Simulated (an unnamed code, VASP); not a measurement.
## HC18N in VASP and in the unnamed code

```xyz
20
Lattice="7.3980 0.0000 0.0000 -3.6990 6.4069 0.0000 0.0000 0.0000 12.0000" Properties=species:S:1:pos:R:3 pbc="T T T"
C     0.0190   -0.0052    1.2123
C     1.2647    0.7409    0.9859
C    -1.2169    2.1250    0.9083
C     0.0189    2.8319    0.9040
C    -2.4459    4.2546    0.8381
C    -1.2071    4.9440    0.9214
C     2.4584   -0.0406    1.2099
C     3.7480    0.7299    1.2685
C     1.2624    2.1224    0.9084
C     2.5035    2.8432    0.8788
C     0.0229    4.2548    0.9256
C     1.2644    4.9803    0.9536
C     4.9717   -0.0176    1.0020
C     6.1555    0.7164    0.9677
C     3.7198    2.1554    0.9396
C     4.9417    2.8371    0.8525
C     2.5055    4.2630    0.8935
C     3.7272    4.9443    0.9115
N     3.0554    0.3206    2.4764
H     0.0152   -0.0338    2.3319
```

Alike in both runs: functional r2SCAN; dispersion D3(BJ); k mesh 2 × 2 × 1; occupations gaussian, width 0.05 eV; no spin polarisation.

The unnamed code relaxed the structure, and its values are those at the end. VASP's run is a single point on that final structure, the one shown.

|  | VASP | unnamed code |
| --- | --- | --- |
| version | VASP 6.6.1 | unnamed code |
| potentials or method | VASP PAW PBE potentials, release 64 (C, N, H) | scalar-relativistic, plane waves, PAW |
| plane-wave cutoff (eV) | 520 | 500 |
| valence electrons in the cell | 78 | 78 |

```tsv
	VASP	unnamed code	unnamed code less VASP
rms of the force components (eV/Å)	0.040	0.011	-0.0288
```

VASP's potentials were made for PBE, not for r2SCAN. The unnamed code's warnings: dispersion damping borrowed.

The k mesh is coarse, so the values compare programs but aren't converged.

Run times:

|  | VASP | unnamed code |
| --- | --- | --- |
| wall time | not given | 207 s |
| run on | 1 core | 2 threads |
| processor | AMD EPYC 9R45 (Zen 5) | Arm Neoverse V1 |
| launch command | `mpirun -np 1 vasp_std > vasp.out` | `dft run input.yaml --threads 2 --pin off --max-ram 5120MiB --backend cpu --events-out ev --progress --plain --runs-dir out` |

Each time is that of a single run on a host shared with other jobs, which can slow it. The unnamed code's time covers its whole relaxation, of 7 steps. The unnamed code was a development build. These times show the scale of the cost.
